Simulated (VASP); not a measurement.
**Ag: single point with PBE0**

Crystal: Ag.

```
Ag
1.0
    -1.61038    1.65353    1.61816
     1.65931   -1.66055    1.67410
     1.63933    1.68950   -1.62517
Ag
1
Direct
  0.00000 0.00000 0.00000
```

```yaml
Program: VASP 6.6.1
Task: single point
Functional: PBE0
Potentials_or_basis: VASP PAW PBE potentials, release 64 (Ag)
Cutoff: 520 eV
k_mesh: 5 × 5 × 5
Occupations: fermi-dirac, width 0.05 eV
Spin: non-collinear spin, zero start, spin-orbit coupling
Starting_moments: "[[0.0, 0.0, 0.0]] μB"
Dipole_correction: no
Grid_for_exact_exchange_PRECFOCK: Normal
Further_INCAR_settings: ALGO = Normal; EDIFF = 1e-06; NBANDS = 22
Share_of_exact_exchange: 0.25
```

The pressure is -2.1 GPa, the net moment is 0.01 μB per cell and the valence electrons inside the program's atomic spheres are Ag 9.90.

Stress tensor (GPa, compression positive):
```
-6.36 -1.18 -2.11
-1.18  6.06  0.46
-2.11  0.46 -6.15
```

Moments on the atoms (μB; x, y, z):
```
Ag  0.01 0.00 0.00
```

Run time: 32 min on 2 MPI ranks on Intel(R) Xeon(R) Platinum 8488C (Sapphire Rapids), on a shared host, peak memory 0.22 GiB a rank.

Caveat: the k points lie up to 0.54 Å⁻¹ apart; the PAW data sets were made with another functional, which shifts forces and pressure a little.
